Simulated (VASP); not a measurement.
NbTe4, 10 atoms in the cell. It takes space group P4/mcc (No. 124, tetragonal). The conventional cell has a = 6.493 Å, b = 6.493 Å, c = 6.780 Å, α = 90.00°, β = 90.00°, γ = 90.00°. Within 3.8 Å of Nb (site symmetry 422) lie 8 Te at 2.87 Å and 2 Nb at 3.39 Å. Within 3.9 Å of Te (site symmetry m) lie 2 Nb at 2.87 Å and 9 Te at 2.94 to 3.88 Å. 

```yaml
Program: VASP 6.6.1
Task: single point
Functional: PBEsol
Potentials_or_basis: VASP PAW PBE potentials, release 64 (Nb_sv, Te)
Cutoff: 500 eV
k_mesh: 6 × 6 × 6
Occupations: gaussian, width 0.1 eV
Spin: no spin polarisation
Dipole_correction: no
Further_INCAR_settings: ALGO = Normal; EDIFF = 1e-06; NBANDS = 48
```

Potentials or basis: VASP PAW PBE potentials, release 64 (Nb_sv, Te).

Launch:

```console
$ cat potpaw_PBE.64/Nb_sv/POTCAR potpaw_PBE.64/Te/POTCAR > POTCAR
$ mpirun -np 1 vasp_std > vasp.out
```

Hardware: 1 thread of Oxide Virtual Turin-like Processor (shared host).

Estimate the wall time of this run.

Wall time 8.2 min on 1 thread of Oxide Virtual Turin-like Processor (shared host), peak memory 0.54 GiB. Counts: scf iterations 16, k points 40.
